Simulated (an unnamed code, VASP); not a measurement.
# SiO2 in VASP and in the unnamed code

```
Si O
1.0
    -2.37405    2.37405    3.74400
     2.37405   -2.37405    3.74400
     2.37405    2.37405   -3.74400
Si O
2 4
Direct
  0.00000 0.00000 0.00000
  0.75000 0.25000 0.50000
  0.99838 0.62500 0.87338
  0.37500 0.24838 0.37338
  0.75162 0.12500 0.12662
  0.87500 0.00162 0.62662
```

Alike in both runs: task relaxation of cell and atoms; functional PBE; k mesh 8 × 8 × 8; occupations gaussian, width 0.02 eV; no spin polarisation.

|  | VASP | unnamed code |
| --- | --- | --- |
| version | VASP 6.6.1 | unnamed code |
| potentials or method | VASP PAW PBE potentials, release 64 (Si, O) | scalar-relativistic, plane waves, PAW |
| plane-wave cutoff (eV) | 600 | 420 |
| valence electrons in the cell | 32 | 32 |

VASP gave:

```
gap on the k mesh at the Fermi level, each at its own relaxed structure (eV)  : 5.73
relaxed volume (Å³/atom)                                                      : 15.58
relaxed length of the cell vector where the two differ most in proportion (Å) : 5.126
```

Task: What did the unnamed code give for the same quantities?

Result: gap on the k mesh at the Fermi level, each at its own relaxed structure (eV): 5.73; relaxed volume (Å³/atom): 15.54; relaxed length of the cell vector where the two differ most in proportion (Å): 5.123.
